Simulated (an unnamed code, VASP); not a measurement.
**One calculation of GaN, two programs**

```
Ga N
1.0
     2.86538    0.00000    0.00000
    -1.43269    2.48150    0.00000
     0.00000    0.00000    7.87604
Ga N
2 2
Cartesian
  0.0000 1.6543 1.9690
  1.4327 0.8272 5.9070
  0.0000 1.6543 5.9070
  1.4327 0.8272 1.9690
```

Alike in both runs: task relaxation of cell and atoms; functional r2SCAN; k mesh 12 × 12 × 4; occupations gaussian, width 0.1 eV; no spin polarisation.

```csv
,VASP,unnamed code
version,VASP 6.6.1,unnamed code
potentials or method,"VASP PAW PBE potentials, release 64 (Ga_d, N), cutoff 600 eV","scalar-relativistic, plane waves, PAW"
valence electrons in the cell,36,36
```

The unnamed code gave:

- gap on the k mesh at the Fermi level, each at its own relaxed structure (eV): 1.87
- relaxed volume (Å³/atom): 11.22
- relaxed cell length with the largest relative difference (Å): 4.773

**Question.** Which values does VASP return?

**Answer.** gap on the k mesh at the Fermi level, each at its own relaxed structure (eV): 1.86; relaxed volume (Å³/atom): 11.22; relaxed cell length with the largest relative difference (Å): 4.731.

VASP's potentials were made for PBE, not for r2SCAN.

Noted on VASP's run: the volume moved by over 15 %.

Cost of the runs:

|  | VASP | unnamed code |
| --- | --- | --- |
| wall time | not given | 158 s |
| run on | 1 core | 1 thread |
| processor | Intel Xeon Platinum 8488C (Sapphire Rapids) | virtual AMD Turin (Zen 5) |
| launch command | `mpirun -np 1 vasp_std > vasp.out` | `dft run input.yaml --threads 1 --pin off --max-ram 2560MiB --backend cpu --events-out ev --progress --plain --runs-dir out` |

Each time is that of a single run on a host shared with other jobs, which can slow it. The unnamed code's time covers its whole relaxation, of 13 steps. The unnamed code was a development build. These times show the scale of the cost.
